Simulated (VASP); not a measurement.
# InGa3P4 (Amm2) in VASP: a series of runs

InGa3P4 is run at these levels: r2SCAN; tasks: single point.

All numbers are computed with VASP 6.6.1; they aren't measurements. Logs are shortened: lines on timing, memory, paths and dates and some standing lists are left out, and cuts for length are marked.

## (1) The cell of the first run

It takes space group Amm2 (No. 38, orthorhombic). The conventional cell has a = 3.893 Å, b = 7.798 Å, c = 11.040 Å, α = 90.00°, β = 90.00°, γ = 90.00°. Within 3.1 Å of Ga (site symmetry mm2) lie 4 P at 2.36 to 2.39 Å. Ga (site symmetry m) has 4 P at 2.32 to 2.39 Å within 3.1 Å. Within 3.3 Å of In (site symmetry mm2) lie 4 P at 2.46 to 2.48 Å. Within 3.2 Å of P (site symmetry mm2) lie 4 Ga at 2.39 Å. Within 3.1 Å of P (site symmetry m) lie 3 Ga at 2.35 to 2.36 Å and 1 In at 2.48 Å. Within 3.1 Å of P (site symmetry mm2) lie 2 Ga at 2.32 Å and 2 In at 2.46 Å.

## (2) Single point, r2SCAN (20.95 Å³/atom)

Input file POSCAR:

```
InGa3P4
1.0
    3.8928709247      0.0000000000      0.0000000000
    0.0000000000      3.8990687262      5.5197585537
    0.0000000000     -3.8990687262      5.5197585537
Ga In P
3 1 4
Direct
    0.0000000000     -0.0003388215     -0.0003388215
    0.5000000000     -0.0000911061      0.5003205666
    0.5000000000      0.5003205666     -0.0000911061
    0.0000000000      0.4993371685      0.4993371685
    0.5000000000      0.1250709927      0.1250709927
    0.0000000000      0.1096614010      0.6300475672
    0.0000000000      0.6300475672      0.1096614010
    0.5000000000      0.6359922317      0.6359922317
```

Input file INCAR.step1:

```
ALGO = Normal ; EDIFF = 1E-4
ENCUT = 520 ; GGA = PE
ISMEAR = 0 ; LASPH = True
LCHARG = False ; LREAL = False
LWAVE = True ; NBANDS = 46
NELM = 100 ; PREC = Accurate
SIGMA = 0.01
```

Input file INCAR.step2:

```
ALGO = Normal ; EDIFF = 1E-6
ENCUT = 520 ; ISIF = 2
ISMEAR = 0 ; ISTART = 1
LASPH = True ; LCHARG = False
LMIXTAU = True ; LREAL = False
LWAVE = False ; METAGGA = R2SCAN
NBANDS = 46 ; NELM = 100
PREC = Accurate ; SIGMA = 0.01
```

Input file KPOINTS:

```
k-points
0
Gamma
  6 4 4
```

Potentials or basis: VASP PAW PBE potentials, release 64 (Ga_d, In_d, P).

Run with:

```console
$ cat potpaw_PBE.64/Ga_d/POTCAR potpaw_PBE.64/In_d/POTCAR potpaw_PBE.64/P/POTCAR > POTCAR
$ cp INCAR.step1 INCAR
$ mpirun -np 1 vasp_std > vasp.out
$ cp INCAR.step2 INCAR
$ mpirun -np 1 vasp_std > vasp.out
```

OUTCAR:

```text
EDIFF = 1E-6
   ENCUT = 520
   ISIF = 2
   ISMEAR = 0
   ISTART = 1
   LASPH = True
   LREAL = False
   METAGGA = R2SCAN
   NELM = 100
   PREC = Accurate

 ion  position               nearest neighbor table
   1  0.000  1.000  1.000-   6 2.36   7 2.36   5 2.39   5 2.39
   2  0.500  1.000  0.500-   8 2.32   6 2.35   6 2.35   5 2.39
   3  0.500  0.500  1.000-   8 2.32   7 2.35   7 2.35   5 2.39
   4  0.000  0.499  0.499-   8 2.46   8 2.46   6 2.48   7 2.48
   5  0.500  0.125  0.125-   1 2.39   1 2.39   3 2.39   2 2.39
   6  0.000  0.110  0.630-   2 2.35   2 2.35   1 2.36   4 2.48
   7  0.000  0.630  0.110-   3 2.35   3 2.35   1 2.36   4 2.48
   8  0.500  0.636  0.636-   2 2.32   3 2.32   4 2.46   4 2.46

  LATTYP: Found a base centered orthorhombic cell.
 ALAT       =     7.7981374524
 B/A-ratio  =     1.4156607491
 C/A-ratio  =     0.4992052203

  Lattice vectors:

 A1 = (   0.0000000000,   3.8990687262,  -5.5197585537)
 A2 = (   0.0000000000,   3.8990687262,   5.5197585537)
 A3 = (   3.8928709247,   0.0000000000,   0.0000000000)

Analysis of symmetry for initial positions (statically):
=====================================================================
 Subroutine PRICEL returns:
 Original cell was already a primitive cell.

 Routine SETGRP: Setting up the symmetry group for a
 base centered orthorhombic supercell.

 Subroutine GETGRP returns: Found  4 space group operations
 (whereof  4 operations were pure point group operations)
 out of a pool of  8 trial point group operations.

The static configuration has the point symmetry C_2v.

Analysis of symmetry for dynamics (positions and initial velocities):
=====================================================================
 Subroutine PRICEL returns:
 Original cell was already a primitive cell.

 Routine SETGRP: Setting up the symmetry group for a
 base centered orthorhombic supercell.

 Subroutine GETGRP returns: Found  4 space group operations
 (whereof  4 operations were pure point group operations)
 out of a pool of  8 trial point group operations.

The dynamic configuration has the point symmetry C_2v.

 Subroutine INISYM returns: Found  4 space group operations
 (whereof  4 operations are pure point group operations),
 and found     1 'primitive' translations

----------------------------------------------------------------------------------------

                                     Primitive cell

  volume of cell :     167.5641

  direct lattice vectors                    reciprocal lattice vectors
     3.892870925  0.000000000  0.000000000     0.256879825  0.000000000  0.000000000
     0.000000000  3.899068726  5.519758554     0.000000000  0.128235749  0.090583672
     0.000000000 -3.899068726  5.519758554     0.000000000 -0.128235749  0.090583672

  length of vectors
     3.892870925  6.757993151  6.757993151     0.256879825  0.157002577  0.157002577

  position of ions in fractional coordinates (direct lattice)
     0.000000000  0.999661178  0.999661178
     0.500000000  0.999908894  0.500320567
     0.500000000  0.500320567  0.999908894
     0.000000000  0.499337168  0.499337168
     0.500000000  0.125070993  0.125070993
     0.000000000  0.109661401  0.630047567
     0.000000000  0.630047567  0.109661401
     0.500000000  0.635992232  0.635992232

  ion indices of the primitive-cell ions
   primitive index   ion index
                 1           1
                 2           2
                 3           3
                 4           4
                 5           5
                 6           6
                 7           7
                 8           8

----------------------------------------------------------------------------------------

 KPOINTS: k-points

Automatic generation of k-mesh.
 Grid dimensions read from file:
 generate k-points for:    6    4    4

 Generating k-lattice:

  Cartesian coordinates                     Fractional coordinates (reciprocal lattice)
     0.042813304  0.000000000  0.000000000     0.166666667  0.000000000  0.000000000
     0.000000000  0.032058937  0.022645918     0.000000000  0.250000000  0.000000000
     0.000000000 -0.032058937  0.022645918     0.000000000  0.000000000  0.250000000

  Length of vectors
     0.042813304  0.039250644  0.039250644

  Shift w.r.t. Gamma in fractional coordinates (k-lattice)
     0.000000000  0.000000000  0.000000000

 Subroutine IBZKPT returns following result:
 ===========================================

 Found     28 irreducible k-points:

 Following reciprocal coordinates:
            Coordinates               Weight
  0.000000  0.000000  0.000000      1.000000
  0.166667  0.000000  0.000000      2.000000
  0.333333  0.000000  0.000000      2.000000
  0.500000  0.000000  0.000000      1.000000
  0.000000  0.250000 -0.000000      4.000000
  0.166667  0.250000 -0.000000      8.000000
[... 16 lines left out ...]
  0.333333 -0.250000  0.250000      4.000000
  0.500000 -0.250000  0.250000      2.000000
 [... further k-points ...]
   k-points           NKPTS =     28   k-points in BZ     NKDIM =     28   number of bands    NBANDS=     46
   number of dos      NEDOS =    301   number of ions     NIONS =      8
   total plane-waves  NPLWV =  75000
   dimension x,y,z NGX =    30 NGY =   50 NGZ =   50
   dimension x,y,z NGXF=    60 NGYF=  100 NGZF=  100
   ions per type =               3   1   4
   NGX,Y,Z   is equivalent  to a cutoff of  12.81, 12.30, 12.30 a.u.
   NGXF,Y,Z  is equivalent  to a cutoff of  25.62, 24.60, 24.60 a.u.
 SYSTEM =  unknown system
   PREC   = accura    normal or accurate (medium, high low for compatibility)
   ISTART =      1    job   : 0-new  1-cont  2-samecut
   ICHARG =      0    charge: 1-file 2-atom 10-const
   ISPIN  =      1    spin polarized calculation?
   LNONCOLLINEAR =      F non collinear calculations
   LSORBIT =      F    spin-orbit coupling
   LASPH  =      T    aspherical Exc in radial PAW
   ENCUT  =  520.0 eV  38.22 Ry    6.18 a.u.   7.24 12.57 12.57*2*pi/ulx,y,z
   NELM   =    100;   NELMIN=  2; NELMDL=  0     # of ELM steps
   EDIFF  = 0.1E-05   stopping-criterion for ELM
   LREAL  =      F    real-space projection
   EDIFFG = 0.1E-04   stopping-criterion for IOM
   NSW    =      0    number of steps for IOM
   IBRION =     -1    ionic relax: 0-MD 1-quasi-New 2-CG
   NFREE  =      0    steps in history (QN), initial steepest desc. (CG)
   ISIF   =      2    stress and relaxation
   ISYM   =      2    0-nonsym 1-usesym 2-fastsym
   POTIM  = 0.5000    time-step for ionic-motion
   TEBEG  =    0.0;   TEEND  =   0.0 temperature during run
   PSTRESS=    0.0 pullay stress
   NELECT =      72.0000    total number of electrons
   NUPDOWN=      -1.0000    fix difference up-down
   EMIN   =  10.00;   EMAX   =-10.00  energy-range for DOS
   EFERMI =   0.00;   METHOD = LEGACY
   ISMEAR =     0;   SIGMA  =   0.01  broadening in eV -4-tet -1-fermi 0-gaus
   EFERMI_NEDOS =   21; number of points for ismear=-14 and -15
   IALGO  =     38    algorithm
   IMIX   =      4    mixing-type and parameters
     AMIX     =   0.40;   BMIX     =  1.00
     AMIX_MAG =   1.60;   BMIX_MAG =  1.00
  volume/ion in A,a.u.               =      20.95       141.35
  Fermi-wavevector in a.u.,A,eV,Ry     =   1.235356  2.334484 20.763900  1.526104
  Thomas-Fermi vector in A             =   2.370008
   LORBIT       =      0    0 simple, 1 ext, 2 COOP (PROOUT), +10 PAW based schemes
   METAGGA = R2SCAN    functional components
   LHFCALC =     F    Hartree Fock is set to
   AEXX    =    0.0000 exact exchange contribution
   IVDW    =     0    specifies the selected vdW correction
   LEPSILON=     F    determine dielectric tensor
   LRPA    =     F    only Hartree local field effects (RPA)
 non-spin polarized calculation
 Gauss-broadening in eV      SIGMA  =   0.01
  energy-cutoff  :      520.00
  volume of cell :      167.56
 maximum number of plane-waves:      4577
 NGX is ok and might be reduce to    30
   NGX = 15   NGY = 25   NGZ = 25

 number of electron      71.9999991 magnetization

 Free energy of the ion-electron system (eV)
  ---------------------------------------------------
  ext. energy  EPLUGINS =         0.00000000
  ---------------------------------------------------
  free energy    TOTEN  =       -96.40024889 eV

  energy without entropy =      -96.40024889  energy(sigma->0) =      -96.40024889

 E-fermi :   5.0484     XC(G=0): -10.4839

 val. band max:        5.0008156400   @ k =   0.0000   0.0000   0.0000
 cond. band min:       6.5572892812   @ k =   0.5000   0.5000   0.5000
 fundamental gap:      1.5564736412
 Fermi energy:         5.0484364670

 k-point     1 :       0.0000    0.0000    0.0000
  band No.  band energies     occupation
      1     -10.2907      2.00000
      2     -10.2623      2.00000
      3     -10.2525      2.00000
      4     -10.1767      2.00000
      5     -10.1674      2.00000
      6     -10.1579      2.00000
[... 38 lines left out ...]
     45       9.8360      0.00000
     46       9.9648      0.00000

 k-point     2 :       0.1667    0.0000    0.0000
  band No.  band energies     occupation
      1     -10.2825      2.00000
      2     -10.2641      2.00000
      3     -10.2534      2.00000
      4     -10.1889      2.00000
      5     -10.1613      2.00000
      6     -10.1561      2.00000
[... 38 lines left out ...]
     45       9.6347      0.00000
     46      10.1055      0.00000

 k-point     3 :       0.3333    0.0000    0.0000
  band No.  band energies     occupation
      1     -10.2710      2.00000
      2     -10.2706      2.00000
      3     -10.2552      2.00000
      4     -10.2148      2.00000
      5     -10.1553      2.00000
      6     -10.1529      2.00000
[... 1018 lines left out ...]
     45      11.1661      0.00000
     46      11.2487      0.00000

 k-point    24 :       0.5000   -0.2500    0.2500
  band No.  band energies     occupation
      1     -10.2796      2.00000
      2     -10.2738      2.00000
      3     -10.2514      2.00000
      4     -10.2378      2.00000
      5     -10.1524      2.00000
      6     -10.1448      2.00000
[... 38 lines left out ...]
     45      11.5063      0.00000
     46      11.5923      0.00000

 [... further k-points ...]
[... 5 lines left out ...]
  --------------------------------------------------------------------------------------
  -------------------------------------------------------------------------------------
  Total        2.6920609      2.6591491      2.6579515      0.0000000      0.0000000      0.0000000
  in kB       25.7403529     25.4256638     25.4142133      0.0000000      0.0000000      0.0000000
  external PRESSURE =      25.5267433 kB  Pullay stress =       0.0000000 kB

 VOLUME and BASIS-vectors are now :
 -----------------------------------------------------------------------------
  energy-cutoff  :      520.00
  volume of cell :      167.56
      direct lattice vectors                 reciprocal lattice vectors
     3.892870925  0.000000000  0.000000000     0.256879825  0.000000000  0.000000000
     0.000000000  3.899068726  5.519758554     0.000000000  0.128235749  0.090583672
     0.000000000 -3.899068726  5.519758554     0.000000000 -0.128235749  0.090583672

 POSITION                                       TOTAL-FORCE (eV/Angst)
 -----------------------------------------------------------------------------------
      0.00000      0.00000     11.03578         0.000000      0.000000      0.025479
      1.94644      1.94793      8.28090         0.000000      0.043664      0.000501
      1.94644     -1.94793      8.28090         0.000000     -0.043664      0.000501
      0.00000      0.00000      5.51244         0.000000      0.000000     -0.025084
      1.94644      0.00000      1.38072         0.000000      0.000000     -0.001081
      0.00000     -2.02902      4.08301         0.000000     -0.017527     -0.012031
      0.00000      2.02902      4.08301         0.000000      0.017527     -0.012031
      1.94644      0.00000      7.02105         0.000000      0.000000      0.023747
 -----------------------------------------------------------------------------------
    total drift:                                0.000000      0.000000     -0.002519

  FREE ENERGIE OF THE ION-ELECTRON SYSTEM (eV)
  ---------------------------------------------------
  free  energy   TOTEN  =       -96.4002488918 eV

  energy  without entropy=      -96.4002488918  energy(sigma->0) =      -96.40024889
```

It took 14 min on 1 thread of Intel Xeon Platinum 8488C (Sapphire Rapids), shared host; peak memory 0.4 GiB.

Results:

```yaml
Free_energy: -96.4002 eV
Pressure: 2.6 GPa
Largest_force: 0.044 eV/Å
Band_gap_on_the_k_mesh: 1.56 eV (least direct gap 1.62 eV)
```

Forces in eV/Å, atoms in the order of the input:
```
Ga   0.000  0.000  0.025
Ga   0.000  0.044  0.001
Ga   0.000 -0.044  0.001
In   0.000  0.000 -0.025
P    0.000  0.000 -0.001
P    0.000 -0.018 -0.012
P    0.000  0.018 -0.012
P    0.000  0.000  0.024
```

Levels at points of the mesh, in eV from the valence-band top:
```csv
k point,band 32,band 33,band 34,band 35,band 36,band 37,band 38,band 39,band 40,band 41
"(0.00, 0.00, 0.00)",-1.30,-1.10,-0.11,-0.10,0.00,1.62,1.79,1.82,1.99,2.54
"(0.50, 0.00, 0.00)",-3.62,-3.59,-3.38,-1.54,-1.16,3.08,3.74,4.76,4.83,5.05
"(0.00, 0.50, 0.00)",-2.14,-0.97,-0.96,-0.62,-0.50,2.06,2.42,2.47,3.21,4.73
"(0.50, 0.50, 0.00)",-3.18,-2.38,-2.34,-2.15,-1.90,2.40,2.41,2.88,2.97,4.92
"(0.00, 0.50, 0.50)",-2.04,-1.78,-1.61,-1.54,-0.97,2.28,2.37,3.10,3.51,3.83
"(0.50, 0.50, 0.50)",-2.83,-1.49,-1.25,-1.20,-1.04,1.56,1.80,1.80,1.94,2.17
```

Caveat: the PAW data sets were made with another functional, which shifts forces and pressure a little; spin-orbit coupling is left out, which moves the levels of the heavy elements.

## (3) Single point, r2SCAN

This run uses another cell than the first one, of 21.59 Å³/atom.

POSCAR, as its differences from that of step 2:

```diff
@@ -2,5 +2,5 @@
 1.0
-    3.8928709247      0.0000000000      0.0000000000
-    0.0000000000      3.8990687262      5.5197585537
-    0.0000000000     -3.8990687262      5.5197585537
+    3.9325968412      0.0000000000      0.0000000000
+    0.0000000000      3.9388578899      5.5760865110
+    0.0000000000     -3.9388578899      5.5760865110
 Ga In P
```

Input file INCAR.step1:

```
  ALGO = Normal
  EDIFF = 1E-4
  ENCUT = 520
  GGA = PE
  ISMEAR = 0
  LASPH = True
  LCHARG = False
  LREAL = False
  LWAVE = True
  NBANDS = 46
  NELM = 100
  PREC = Accurate
  SIGMA = 0.01
```

Input file INCAR.step2:

```
  ALGO = Normal
  EDIFF = 1E-7
  ENCUT = 520
  ISIF = 2
  ISMEAR = 0
  ISTART = 1
  LASPH = True
  LCHARG = False
  LMIXTAU = True
  LREAL = False
  LWAVE = False
  METAGGA = R2SCAN
  NBANDS = 46
  NELM = 100
  PREC = Accurate
  SIGMA = 0.01
```

KPOINTS is that of step 2.

Potentials or basis: VASP PAW PBE potentials, release 64 (Ga_d, In_d, P).

Run with:

```console
$ cat potpaw_PBE.64/Ga_d/POTCAR potpaw_PBE.64/In_d/POTCAR potpaw_PBE.64/P/POTCAR > POTCAR
$ cp INCAR.step1 INCAR
$ mpirun -np 1 vasp_std > vasp.out
$ cp INCAR.step2 INCAR
$ mpirun -np 1 vasp_std > vasp.out
```

Run time: 15 min. Hardware: 1 thread of Intel Xeon Platinum 8488C (Sapphire Rapids), shared host; peak memory 0.44 GiB.

It converged, with:

```yaml
Free_energy: -96.4415 eV
Pressure: -0.1 GPa
Largest_force: 0.013 eV/Å
Band_gap_on_the_k_mesh: 1.47 eV
```

Forces in eV/Å, atoms in the order of the input:
```
Ga   0.000  0.000  0.004
Ga   0.000 -0.003  0.000
Ga   0.000  0.003  0.000
In   0.000  0.000  0.002
P    0.000  0.000 -0.002
P    0.000  0.010  0.005
P    0.000 -0.010  0.005
P    0.000  0.000 -0.013
```

Levels at points of the mesh, in eV from the valence-band top:
| k point | band 32 | band 33 | band 34 | band 35 | band 36 | band 37 | band 38 | band 39 | band 40 | band 41 |
| --- | --- | --- | --- | --- | --- | --- | --- | --- | --- | --- |
| (0.00, 0.00, 0.00) | -1.24 | -1.06 | -0.11 | -0.10 | 0.00 | 1.47 | 1.70 | 1.83 | 1.99 | 2.43 |
| (0.50, 0.00, 0.00) | -3.47 | -3.45 | -3.24 | -1.48 | -1.11 | 3.03 | 3.68 | 4.75 | 4.82 | 4.93 |
| (0.00, 0.50, 0.00) | -2.06 | -0.93 | -0.92 | -0.59 | -0.47 | 1.96 | 2.37 | 2.47 | 3.17 | 4.72 |
| (0.50, 0.50, 0.00) | -3.07 | -2.28 | -2.25 | -2.06 | -1.82 | 2.41 | 2.42 | 2.89 | 2.97 | 4.83 |
| (0.00, 0.50, 0.50) | -1.96 | -1.71 | -1.54 | -1.48 | -0.92 | 2.30 | 2.40 | 3.05 | 3.45 | 3.76 |
| (0.50, 0.50, 0.50) | -2.72 | -1.44 | -1.20 | -1.15 | -1.00 | 1.54 | 1.77 | 1.86 | 1.94 | 2.20 |

Caveat: the PAW data sets were made with another functional, which shifts forces and pressure a little; spin-orbit coupling is left out, which moves the levels of the heavy elements.
